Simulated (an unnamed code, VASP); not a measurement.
# GeBr: VASP beside the unnamed code

The input INCAR:

```
ALGO = Normal ; EDIFF = 1E-6
EDIFFG = -0.04 ; ENCUT = 600
GGA = PE ; IBRION = 2
ISIF = 3 ; ISMEAR = 0
LASPH = True ; LCHARG = False
LREAL = False ; LWAVE = False
NELM = 60 ; NSW = 90
PREC = Accurate ; SIGMA = 0.1
```

File KPOINTS:

```
k-points
0
Gamma
  6 6 4
```

The input POSCAR:

```
GeBr
1.0
    5.0907138889      0.0000000000      0.0000000000
   -2.5453569445      4.4086875512      0.0000000000
    0.0000000000      0.0000000000      5.0288980735
Ge Br
2 2
Direct
    0.0000000000      0.0000000000      0.0000000000
    0.0000000000      0.0000000000      0.5000000000
    0.3333333333      0.6666666667      0.7500000000
    0.6666666667      0.3333333333      0.2500000000
```

Input for the unnamed code:

```yaml
crystal:
  lattice:
    - [5.0907138889, 0.0, 0.0]
    - [-2.5453569445, 4.4086875512, 0.0]
    - [0.0, 0.0, 5.0288980735]
  atoms:
    - { symbol: Ge, position: [0.0, 0.0, 0.0] }
    - { symbol: Ge, position: [0.0, 0.0, 0.5] }
    - { symbol: Br, position: [0.3333333333, 0.6666666667, 0.75] }
    - { symbol: Br, position: [0.6666666667, 0.3333333333, 0.25] }
basis:
  ecutwfc: 420
kpoints:
  mp_grid: { grid: [6, 6, 4] }
hamiltonian:
  xc: pbe
scf:
  occupations: { method: gaussian, width: 0.1 }
  lower_state_search: "off"
output:
  forces: true
  stress: true
  eigenvalues: true
relax:
  adjacent_minimum: "off"
  f_tol: 0.04
  max_steps: 70
  cell: { stress_tol: 0.4 }
```

Alike in both runs: task relaxation of cell and atoms; functional PBE; k mesh 6 × 6 × 4; occupations gaussian, width 0.1 eV; no spin polarisation.

|  | VASP | unnamed code |
| --- | --- | --- |
| version | VASP 6.6.1 | unnamed code |
| potentials or method | VASP PAW PBE potentials, release 64 (Ge_d, Br) | scalar-relativistic, plane waves, PAW |
| plane-wave cutoff (eV) | 600 | 420 |
| valence electrons in the cell | 42 | 42 |

VASP gave:

- gap on the k mesh at the Fermi level, each at its own relaxed structure (eV): none
- relaxed volume (Å³/atom): 28.10
- relaxed length of the cell vector where the two differ most in proportion (Å): 4.886

Question: What did the unnamed code give for the same quantities?

Answer: gap on the k mesh at the Fermi level, each at its own relaxed structure (eV): none; relaxed volume (Å³/atom): 28.21; relaxed length of the cell vector where the two differ most in proportion (Å): 4.893.

A gap of «none» marks a metal or a gap that the smearing closes.

Cost of the runs:

- unnamed code: 20 s of wall time on 1 thread of an Arm Neoverse V1, started by `dft run input.yaml --threads 1 --pin off --max-ram 2048MiB --backend cpu --events-out ev --progress --plain --runs-dir out`.

Each run was timed once on a host shared with other jobs, which can slow it. The unnamed code's time covers its whole relaxation, of 5 steps. The unnamed code was a development build. These times show the scale of the cost.
